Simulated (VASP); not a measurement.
# Co (P6_3/mmc) in VASP: further runs

Co is run at these levels: revPBE; tasks: single point.

Program: VASP 6.6.1. These are calculated values, not measurements. Logs are shortened: lines on timing, memory, paths and dates and some standing lists are left out, and cuts for length are marked.

## 1. The cell of the first run

The structure is hexagonal, space group P6_3/mmc (No. 194). The conventional cell has a = 2.463 Å, b = 2.463 Å, c = 8.018 Å, α = 90.00°, β = 90.00°, γ = 120.00°. Co (site symmetry -3m) has 12 Co at 2.46 Å within 3.2 Å. Co (site symmetry -6m2) has 12 Co at 2.46 Å within 3.2 Å.

## 2. Single point, revPBE

Input file INCAR:

```
SYSTEM = Co
ALGO = Normal
EDIFF = 1E-7
ENCUT = 520
GGA = RE
ISIF = 2
ISMEAR = -1
LASPH = .TRUE.
LCHARG = .FALSE.
LREAL = .FALSE.
LWAVE = .FALSE.
NBANDS = 26
NELM = 60
PREC = Accurate
SIGMA = 0.1
```

Input file KPOINTS:

```
k-points
0
G
  14 14 4
  0 0 0
```

Input file POSCAR:

```
Co
1.0
    2.4630277877      0.0000000000      0.0000000000
   -1.2315138939      2.1330446344      0.0000000000
    0.0000000000      0.0000000000      8.0175171587
Co
4
Direct
    0.0000000000      0.0000000000      1.0000000000
    0.0000000000      0.0000000000      0.5000000000
    0.3333333333      0.6666666667      0.2500000000
    0.6666666667      0.3333333333      0.7500000000
```

Potentials or basis: VASP PAW PBE potentials, release 64 (Co).

The run is started by

```sh
> cat potpaw_PBE.64/Co/POTCAR > POTCAR
> mpirun -np 1 vasp_std > vasp.out
```

OUTCAR:

```text
SYSTEM = Co
   EDIFF = 1E-7
   ENCUT = 520
   GGA = RE
   ISIF = 2
   ISMEAR = -1
   LASPH = .TRUE.
   LREAL = .FALSE.
   NELM = 60
   PREC = Accurate

 ion  position               nearest neighbor table
   1  0.000  0.000  0.000-   3 2.46   4 2.46   4 2.46   3 2.46   4 2.46   3 2.46
   2  0.000  0.000  0.500-   3 2.46   4 2.46   4 2.46   3 2.46   4 2.46   3 2.46
   3  0.333  0.667  0.250-   1 2.46   2 2.46   1 2.46   2 2.46   1 2.46   2 2.46
   4  0.667  0.333  0.750-   1 2.46   2 2.46   1 2.46   2 2.46   1 2.46   2 2.46

  LATTYP: Found a hexagonal cell.
 ALAT       =     2.4630277877
 C/A-ratio  =     3.2551468557

  Lattice vectors:

 A1 = (   2.4630277877,   0.0000000000,   0.0000000000)
 A2 = (  -1.2315138939,   2.1330446344,   0.0000000000)
 A3 = (   0.0000000000,   0.0000000000,   8.0175171587)

Analysis of symmetry for initial positions (statically):
=====================================================================
 Subroutine PRICEL returns:
 Original cell was already a primitive cell.

 Routine SETGRP: Setting up the symmetry group for a
 hexagonal supercell.

 Subroutine GETGRP returns: Found 24 space group operations
 (whereof 12 operations were pure point group operations)
 out of a pool of 24 trial point group operations.

The static configuration has the point symmetry D_3d.
 The point group associated with its full space group is D_6h.

Analysis of symmetry for dynamics (positions and initial velocities):
=====================================================================
 Subroutine PRICEL returns:
 Original cell was already a primitive cell.

 Routine SETGRP: Setting up the symmetry group for a
 hexagonal supercell.

 Subroutine GETGRP returns: Found 24 space group operations
 (whereof 12 operations were pure point group operations)
 out of a pool of 24 trial point group operations.

The dynamic configuration has the point symmetry D_3d.
 The point group associated with its full space group is D_6h.

 Subroutine INISYM returns: Found 24 space group operations
 (whereof 12 operations are pure point group operations),
 and found     1 'primitive' translations

----------------------------------------------------------------------------------------

                                     Primitive cell

  volume of cell :      42.1220

  direct lattice vectors                    reciprocal lattice vectors
     2.463027788  0.000000000  0.000000000     0.406004352  0.234406722  0.000000000
    -1.231513894  2.133044634  0.000000000     0.000000000  0.468813443  0.000000000
     0.000000000  0.000000000  8.017517159     0.000000000  0.000000000  0.124726892

  length of vectors
     2.463027788  2.463027788  8.017517159     0.468813443  0.468813443  0.124726892

  position of ions in fractional coordinates (direct lattice)
     0.000000000  0.000000000  0.000000000
     0.000000000  0.000000000  0.500000000
     0.333333333  0.666666667  0.250000000
     0.666666667  0.333333333  0.750000000

  ion indices of the primitive-cell ions
   primitive index   ion index
                 1           1
                 2           2
                 3           3
                 4           4

----------------------------------------------------------------------------------------

 KPOINTS: k-points

Automatic generation of k-mesh.
 Grid dimensions read from file:
 generate k-points for:   14   14    4

 Generating k-lattice:

  Cartesian coordinates                     Fractional coordinates (reciprocal lattice)
     0.029000311  0.016743337  0.000000000     0.071428571  0.000000000  0.000000000
     0.000000000  0.033486675  0.000000000     0.000000000  0.071428571  0.000000000
     0.000000000  0.000000000  0.031181723     0.000000000  0.000000000  0.250000000

  Length of vectors
     0.033486675  0.033486675  0.031181723

  Shift w.r.t. Gamma in fractional coordinates (k-lattice)
     0.000000000  0.000000000  0.000000000

 Subroutine IBZKPT returns following result:
 ===========================================

 Found     72 irreducible k-points:

 Following reciprocal coordinates:
            Coordinates               Weight
  0.000000  0.000000  0.000000      1.000000
  0.071429 -0.000000  0.000000      6.000000
  0.142857 -0.000000  0.000000      6.000000
  0.214286 -0.000000  0.000000      6.000000
  0.285714 -0.000000  0.000000      6.000000
  0.357143 -0.000000  0.000000      6.000000
[... 16 lines left out ...]
  0.285714  0.285714  0.000000      6.000000
  0.357143  0.285714  0.000000      6.000000
 [... further k-points ...]
   k-points           NKPTS =     72   k-points in BZ     NKDIM =     72   number of bands    NBANDS=     26
   number of dos      NEDOS =    301   number of ions     NIONS =      4
   total plane-waves  NPLWV =  19440
   dimension x,y,z NGX =    18 NGY =   18 NGZ =   60
   dimension x,y,z NGXF=    36 NGYF=   36 NGZF=  120
   ions per type =               4
   NGX,Y,Z   is equivalent  to a cutoff of  12.15, 12.15, 12.44 a.u.
   NGXF,Y,Z  is equivalent  to a cutoff of  24.30, 24.30, 24.88 a.u.
 SYSTEM =  Co
   PREC   = accura    normal or accurate (medium, high low for compatibility)
   ISTART =      0    job   : 0-new  1-cont  2-samecut
   ICHARG =      2    charge: 1-file 2-atom 10-const
   ISPIN  =      1    spin polarized calculation?
   LNONCOLLINEAR =      F non collinear calculations
   LSORBIT =      F    spin-orbit coupling
   LASPH  =      T    aspherical Exc in radial PAW
   ENCUT  =  520.0 eV  38.22 Ry    6.18 a.u.   4.58  4.58 14.91*2*pi/ulx,y,z
   NELM   =     60;   NELMIN=  2; NELMDL= -5     # of ELM steps
   EDIFF  = 0.1E-06   stopping-criterion for ELM
   LREAL  =      F    real-space projection
   EDIFFG = 0.1E-05   stopping-criterion for IOM
   NSW    =      0    number of steps for IOM
   IBRION =     -1    ionic relax: 0-MD 1-quasi-New 2-CG
   NFREE  =      0    steps in history (QN), initial steepest desc. (CG)
   ISIF   =      2    stress and relaxation
   ISYM   =      2    0-nonsym 1-usesym 2-fastsym
   POTIM  = 0.5000    time-step for ionic-motion
   TEBEG  =    0.0;   TEEND  =   0.0 temperature during run
   PSTRESS=    0.0 pullay stress
   NELECT =      36.0000    total number of electrons
   NUPDOWN=      -1.0000    fix difference up-down
   EMIN   =  10.00;   EMAX   =-10.00  energy-range for DOS
   EFERMI =   0.00;   METHOD = LEGACY
   ISMEAR =    -1;   SIGMA  =   0.10  broadening in eV -4-tet -1-fermi 0-gaus
   EFERMI_NEDOS =   21; number of points for ismear=-14 and -15
   IALGO  =     38    algorithm
   IMIX   =      4    mixing-type and parameters
     AMIX     =   0.40;   BMIX     =  1.00
     AMIX_MAG =   1.60;   BMIX_MAG =  1.00
  volume/ion in A,a.u.               =      10.53        71.06
  Fermi-wavevector in a.u.,A,eV,Ry     =   1.553600  2.935879 32.840025  2.413674
  Thomas-Fermi vector in A             =   2.657808
   LORBIT       =      0    0 simple, 1 ext, 2 COOP (PROOUT), +10 PAW based schemes
   GGA     = RE    functional components
   LHFCALC =     F    Hartree Fock is set to
   AEXX    =    0.0000 exact exchange contribution
   IVDW    =     0    specifies the selected vdW correction
   LEPSILON=     F    determine dielectric tensor
   LRPA    =     F    only Hartree local field effects (RPA)
 non-spin polarized calculation
  energy-cutoff  :      520.00
  volume of cell :       42.12
 maximum number of plane-waves:      1156
   NGX =  9   NGY =  9   NGZ = 29

 number of electron      35.9999962 magnetization

 Free energy of the ion-electron system (eV)
  ---------------------------------------------------
  ext. energy  EPLUGINS =         0.00000000
  ---------------------------------------------------
  free energy    TOTEN  =       -25.72061515 eV

  energy without entropy =      -25.38433164  energy(sigma->0) =      -25.55247340

 E-fermi :  10.6560     XC(G=0): -13.5198

 val. band max:       10.6492735303   @ k =   0.2143   0.1429   0.2500
 cond. band min:      10.6574031190   @ k =   0.2857  -0.0000   0.2500
 fundamental gap:      0.0081295886
 Fermi energy:        10.6560167586

 k-point     1 :       0.0000    0.0000    0.0000
  band No.  band energies     occupation
      1       1.6895      2.00000
      2       3.9924      2.00000
      3       3.9942      2.00000
      4       5.9299      2.00000
      5       8.3650      2.00000
      6       8.3746      2.00000
[... 18 lines left out ...]
     25      17.7406      0.00000
     26      26.1514      0.00000

 k-point     2 :       0.0714   -0.0000    0.0000
  band No.  band energies     occupation
      1       1.8738      2.00000
      2       4.1515      2.00000
      3       4.1535      2.00000
      4       6.0525      2.00000
      5       8.2448      2.00000
      6       8.3143      2.00000
[... 18 lines left out ...]
     25      17.7616      0.00000
     26      26.2748      0.00000

 k-point     3 :       0.1429   -0.0000    0.0000
  band No.  band energies     occupation
      1       2.4132      2.00000
      2       4.5988      2.00000
      3       4.6014      2.00000
      4       6.3821      2.00000
      5       8.0039      2.00000
      6       8.1653      2.00000
[... 18 lines left out ...]
     25      17.8368      0.00000
     26      26.6354      0.00000

 k-point     4 :       0.2143   -0.0000    0.0000
  band No.  band energies     occupation
      1       3.2612      2.00000
      2       5.2216      2.00000
      3       5.2255      2.00000
      4       6.7741      2.00000
      5       7.7890      2.00000
      6       7.8723      2.00000
[... 18 lines left out ...]
     25      17.9926      0.00000
     26      25.4308      0.00000
[... 496 lines left out ...]
      1       6.6156      2.00000
      2       6.6500      2.00000
      3       7.0188      2.00000
      4       7.2570      2.00000
      5       7.3333      2.00000
      6       7.4139      2.00000
[... 18 lines left out ...]
     25      19.0038      0.00000
     26      19.0926      0.00000

 k-point    23 :       0.2857    0.2857    0.0000
  band No.  band energies     occupation
      1       6.9685      2.00000
      2       6.9867      2.00000
      3       7.0410      2.00000
      4       7.0859      2.00000
      5       7.3107      2.00000
      6       7.3726      2.00000
[... 18 lines left out ...]
     25      18.0437      0.00000
     26      19.6377      0.00000

 k-point    24 :       0.3571    0.2857    0.0000
  band No.  band energies     occupation
      1       6.9825      2.00000
      2       7.0803      2.00000
      3       7.2592      2.00000
      4       7.2780      2.00000
      5       7.3897      2.00000
      6       7.4393      2.00000
[... 18 lines left out ...]
     25      17.6855      0.00000
     26      18.4510      0.00000

 [... further k-points ...]

------------------------ aborting loop because EDIFF is reached ----------------------------------------

  FORCE on cell =-STRESS in cart. coord.  units (eV):
  Direction    XX          YY          ZZ          XY          YZ          ZX
  --------------------------------------------------------------------------------------
  -------------------------------------------------------------------------------------
  Total       -0.1580611     -0.1580611     -0.1661891      0.0000000      0.0000000     -0.0000000
  in kB       -6.0121023     -6.0121023     -6.3212637      0.0000000      0.0000000     -0.0000000
  external PRESSURE =      -6.1151561 kB  Pullay stress =       0.0000000 kB

 VOLUME and BASIS-vectors are now :
 -----------------------------------------------------------------------------
  energy-cutoff  :      520.00
  volume of cell :       42.12
      direct lattice vectors                 reciprocal lattice vectors
     2.463027788  0.000000000  0.000000000     0.406004352  0.234406722  0.000000000
    -1.231513894  2.133044634  0.000000000     0.000000000  0.468813443  0.000000000
     0.000000000  0.000000000  8.017517159     0.000000000  0.000000000  0.124726892

 POSITION                                       TOTAL-FORCE (eV/Angst)
 -----------------------------------------------------------------------------------
      0.00000      0.00000      0.00000        -0.000000      0.000000     -0.000000
      0.00000      0.00000      4.00876        -0.000000      0.000000     -0.000000
     -0.00000      1.42203      2.00438        -0.000000     -0.000000      0.000000
      1.23151      0.71101      6.01314         0.000000      0.000000     -0.000000
 -----------------------------------------------------------------------------------
    total drift:                                0.000000     -0.000000      0.000000

  FREE ENERGIE OF THE ION-ELECTRON SYSTEM (eV)
  ---------------------------------------------------
  free  energy   TOTEN  =       -25.7206151539 eV

  energy  without entropy=      -25.3843316407  energy(sigma->0) =      -25.55247340
```

Wall time 40 s (1 thread of Intel Xeon 6975P-C (Granite Rapids), shared host); peak memory 0.18 GiB.

Results:

* Free energy: -25.7206 eV
* Pressure: -0.6 GPa
* Band gap on the k mesh: zero (band 18 reaches 11.12 eV, above the bottom of band 19 at 9.98 eV)

Caveat: the PAW data sets were made with another functional, which shifts forces and pressure a little; the run has no spin polarisation. Spin polarisation is off, so any magnetic state and its effect on volume and gap are missing.

## 3. Single point, revPBE (volume scaled by 0.88)

Input file INCAR:

```
ALGO = Normal ; EDIFF = 1E-6
ENCUT = 520 ; GGA = RE
ISIF = 2 ; ISMEAR = -1
LASPH = True ; LCHARG = True
LELF = True ; LREAL = False
LVHAR = True ; LWAVE = False
NBANDS = 26 ; NELM = 100
PREC = Accurate ; SIGMA = 0.1
```

Input file KPOINTS:

```
k-points
0
Gamma
  16 16 5
```

Input file POSCAR:

```
Co
1.0
    2.3602800501      0.0000000000      0.0000000000
   -1.1801400251      2.0440624834      0.0000000000
    0.0000000000      0.0000000000      7.6830581837
Co
4
Direct
    0.0000000000      0.0000000000      1.0000000000
    0.0000000000      0.0000000000      0.5000000000
    0.3333333333      0.6666666667      0.2500000000
    0.6666666667      0.3333333333      0.7500000000
```

Potentials or basis: VASP PAW PBE potentials, release 64 (Co).

The run is started by

```sh
> cat potpaw_PBE.64/Co/POTCAR > POTCAR
> mpirun -np 1 vasp_std > vasp.out
```

It took 47 s on 1 thread of Intel Xeon 6975P-C (Granite Rapids), shared host; peak memory 0.19 GiB.

It converged, with:

```yaml
Free_energy: -25.1873 eV
Pressure: 39.2 GPa
Band_gap_on_the_k_mesh: zero (band 18 reaches 13.24 eV, above the bottom of band 19 at 12.01 eV)
```

Stress tensor (GPa, compression positive):
```
39.12  0.00  0.00
 0.00 39.12  0.00
 0.00  0.00 39.50
```

Levels at points of the mesh, in eV from the Fermi level:
| k point | band 15 | band 16 | band 17 | band 18 | band 19 | band 20 |
| --- | --- | --- | --- | --- | --- | --- |
| (0.00, 0.00, 0.00) | -1.89 | -1.00 | -1.00 | -0.56 | -0.56 | -0.24 |
| (0.50, 0.00, 0.00) | 0.38 | 0.42 | 0.45 | 0.47 | 0.56 | 0.57 |

Caveat: the PAW data sets were made with another functional, which shifts forces and pressure a little; the run has no spin polarisation.

## 4. Single point, revPBE

Input file INCAR:

```
SYSTEM = Co
ALGO     = Normal         ! electronic algorithm
EDIFF    = 1E-7           ! SCF threshold, eV
ENCUT    = 520            ! plane-wave cutoff, eV
GGA      = RE             ! functional
ISIF     = 2              ! what is computed and relaxed
ISMEAR   = -1             ! smearing method
LASPH    = .TRUE.         ! aspherical terms in the spheres
LCHARG   = .FALSE.        ! write CHGCAR
LREAL    = .FALSE.        ! projectors in reciprocal space
LWAVE    = .FALSE.        ! write WAVECAR
NBANDS   = 26             ! bands
NELM     = 60             ! most SCF steps
PREC     = Accurate       ! precision mode
SIGMA    = 0.1            ! smearing width, eV
```

Input file KPOINTS:

```
k-points
0
G
  16 16 5
  0 0 0
```

Input file POSCAR:

```
Co
1.0
    2.4630277877      0.0000000000      0.0000000000
   -1.2315138939      2.1330446344      0.0000000000
    0.0000000000      0.0000000000      8.0175171587
Co
4
Direct
    0.0000000000      0.0000000000      1.0000000000
    0.0000000000      0.0000000000      0.5000000000
    0.3333333333      0.6666666667      0.2500000000
    0.6666666667      0.3333333333      0.7500000000
```

The run is started by

```sh
> cat potpaw_PBE.64/Co/POTCAR > POTCAR
> mpirun -np 1 vasp_std > vasp.out
```

It took 50 s on 1 thread of Intel Xeon 6975P-C (Granite Rapids), shared host; peak memory 0.2 GiB.

It converged, with:

* Free energy: -25.7233 eV
* Pressure: -0.6 GPa
* Band gap on the k mesh: zero (band 18 reaches 11.12 eV, above the bottom of band 19 at 10.04 eV)

Levels at points of the mesh, in eV from the Fermi level:
```tsv
k point	band 15	band 16	band 17	band 18	band 19	band 20
(0.00, 0.00, 0.00)	-1.56	-0.82	-0.82	-0.46	-0.46	-0.18
(0.50, 0.00, 0.00)	0.31	0.35	0.37	0.46	0.47	0.49
```

Caveat: the PAW data sets were made with another functional, which shifts forces and pressure a little; the run has no spin polarisation. Spin polarisation is off, so any magnetic state and its effect on volume and gap are missing.

(Part 1 of 2 ends here.)
